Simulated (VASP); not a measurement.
CmSb, 4 atoms in the cell. The structure is orthorhombic, space group Cmcm (No. 63). Conventional cell: a = 4.156 Å, b = 11.697 Å, c = 4.727 Å, α = 90.00°, β = 90.00°, γ = 90.00°. Within 4.4 Å of Cm (site symmetry m2m) lie 7 Sb at 3.10 to 3.44 Å and 8 Cm at 3.69 to 4.36 Å. Within 4.2 Å of Sb (site symmetry m2m) lie 7 Cm at 3.10 to 3.44 Å and 4 Sb at 3.56 to 4.16 Å. 

| Quantity | Value |
| --- | --- |
| Program | VASP 6.6.1 |
| Task | single point |
| Functional | PBEsol |
| Potentials or basis | VASP PAW PBE potentials, release 64 (Cm, Sb) |
| Cutoff | 520 eV |
| k mesh | 4 × 4 × 4 |
| Occupations | gaussian, width 0.05 eV |
| Spin | collinear spin |
| Starting moments | [7.42, 7.42, 0.0, 0.0] μB |
| Dipole correction | no |
| Further INCAR settings | ALGO = Normal; EDIFF = 1e-06; NBANDS = 35 |

Potentials or basis: VASP PAW PBE potentials, release 64 (Cm, Sb).

Command:

```sh
$ cat potpaw_PBE.64/Cm/POTCAR potpaw_PBE.64/Sb/POTCAR > POTCAR
$ mpirun -np 1 vasp_std > vasp.out
```

Hardware: 1 thread of Intel(R) Xeon(R) Platinum 8259CL CPU @ 2.50GHz (Skylake/Cascade Lake) (shared host).

**Question.** How long does it take, and how much memory?

**Answer.** Run time: 11 min on 1 thread of Intel(R) Xeon(R) Platinum 8259CL CPU @ 2.50GHz (Skylake/Cascade Lake), with other jobs on the host, peak memory 0.44 GiB. Counts: scf iterations 42, k points 21.
